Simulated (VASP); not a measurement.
Write the native input for VASP 6.6.1 that does the following.

- Task: single point
- Functional: PBE
- Potentials or basis: VASP PAW PBE potentials, release 64 (N, Ga_d)
- Cutoff: 520 eV
- k mesh: 8 × 8 × 1
- Occupations: gaussian, width 0.05 eV
- Spin: no spin polarisation
- Dipole correction: yes
- Further INCAR settings: ALGO = Normal; EDIFF = 1e-06; NBANDS = 56

The structure of GaN lies in POSCAR:

```
GaN
1.0
    3.2162589128      0.0000000000      0.0000000000
    0.0000000000      3.2162589128      0.0000000000
    0.0000000000      0.0000000000     25.2340731927
N Ga
5 5
Direct
    0.0000000000      0.5000000000      0.3027750807
    0.5000000000      0.0000000000      0.3877249924
    0.0000000000      0.5000000000      0.4770833507
    0.5000000000      0.0000000000      0.5671463288
    0.0000000000      0.5000000000      0.6575060668
    0.5000000000      0.5000000000      0.3395033154
    0.0000000000      0.0000000000      0.4308505796
    0.5000000000      0.5000000000      0.5212358994
    0.0000000000      0.0000000000      0.6114271753
    0.5000000000      0.5000000000      0.7047472108
```

These files were run (other wordings do the same):

INCAR

```
SYSTEM = GaN
  ALGO = Normal
  DIPOL = 0.5 0.5 0.500
  EDIFF = 1E-6
  ENCUT = 520
  GGA = PE
  IDIPOL = 3
  ISIF = 2
  ISMEAR = 0
  LASPH = .True.
  LCHARG = .True.
  LDIPOL = .True.
  LELF = .True.
  LREAL = .False.
  LVACPOTAV = .True.
  LVHAR = .True.
  LWAVE = .False.
  NBANDS = 56
  NELM = 100
  PREC = Accurate
  SIGMA = 0.05
```

KPOINTS

```
k-points
0
Gamma
  8 8 1
  0 0 0
```

Potentials or basis: VASP PAW PBE potentials, release 64 (N, Ga_d).

Launch:

```console
$ cat potpaw_PBE.64/N/POTCAR potpaw_PBE.64/Ga_d/POTCAR > POTCAR
$ mpirun -np 1 vasp_std > vasp.out
```

It gave:

* Largest force: 0.031 eV/Å
* Band gap on the k mesh: zero (bands 45 and 46 overlap by 0.09 eV)

It took 6.6 min on 1 thread of Intel(R) Xeon(R) 6975P-C (Granite Rapids) (shared host), peak memory 0.48 GiB.
